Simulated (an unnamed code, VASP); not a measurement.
MgZnTe2 in VASP and in the unnamed code

File INCAR:

```
PREC = Accurate
ENCUT = 600
EDIFF = 1E-6
ISMEAR = 1
SIGMA = 0.2
LREAL = False
LASPH = True
NELM = 120
ALGO = Normal
ISIF = 2
LWAVE = False
LCHARG = False
GGA = PE
NBANDS = 21
GGA_COMPAT = False
```

Contents of KPOINTS:

```
regular mesh
0
Gamma
  4 4 4
```

File POSCAR:

```
MgZnTe2
1.0
    2.2188780576      1.2810698439      7.3048485520
   -2.2188780576      1.2810698439      7.3048485520
    0.0000000000     -2.5621396877      7.3048485520
Mg Zn Te
1 1 2
Direct
    0.9995231910     -0.0004768090     -0.0004768090
    0.4999328939      0.4999328939      0.4999328939
    0.3789576326      0.3789576326      0.3789576326
    0.8715862825      0.8715862825      0.8715862825
```

Input for the unnamed code:

```yaml
crystal:
  lattice:
    - [2.2188780576, 1.2810698439, 7.304848552]
    - [-2.2188780576, 1.2810698439, 7.304848552]
    - [0.0, -2.5621396877, 7.304848552]
  atoms:
    - { symbol: Mg, position: [0.999523191, -0.000476809, -0.000476809] }
    - { symbol: Zn, position: [0.4999328939, 0.4999328939, 0.4999328939] }
    - { symbol: Te, position: [0.3789576326, 0.3789576326, 0.3789576326] }
    - { symbol: Te, position: [0.8715862825, 0.8715862825, 0.8715862825] }
kpoints:
  mp_grid: { grid: [4, 4, 4] }
hamiltonian:
  xc: pbe
scf:
  occupations: { method: methfessel_paxton, width: 0.2 }
  n_extra_bands: 5
output:
  forces: true
  stress: true
  eigenvalues: true
```

Alike in both runs: task single point; functional PBE; k mesh 4 × 4 × 4; occupations methfessel-paxton of order 1, width 0.2 eV; no spin polarisation.

|  | VASP | unnamed code |
| --- | --- | --- |
| version | VASP 6.6.1 | unnamed code |
| potentials or method | VASP PAW PBE potentials, release 64 (Mg, Zn, Te) | plane waves |
| plane-wave cutoff (eV) | 600 | 420 |
| valence electrons in the cell | 26 | 54 |

```csv
,VASP,unnamed code,unnamed code less VASP
pressure (GPa),1.2,1.2,-0.03
"traceless stress, the component that is largest in VASP (GPa)",-0.21,-0.21,+0.004
rms of the force components (eV/Å),0.024,0.020,-0.0043
```

Atom by atom the forces differ by 0.004 eV/Å (rms over components). VASP's potentials hold 26 valence electrons a cell and the unnamed code's 54, so a difference there can come from the potentials and not from the codes.

Neither program's run includes spin-orbit coupling.

Time and hardware:

|  | VASP | unnamed code |
| --- | --- | --- |
| wall time | not given | 2.6 s |
| run on | 1 core | 4 threads |
| processor | Intel Xeon 8259CL | Arm Neoverse N1 |
| launch command | `mpirun -np 1 vasp_std > vasp.out` | `dft run input.yaml --threads 4 --pin off --max-ram 3686MiB --backend cpu --events-out ev --progress --plain --runs-dir out` |

Each run was timed once on a host shared with other jobs, which can slow it. A run may also have computed things that aren't shown. The unnamed code was a development build.
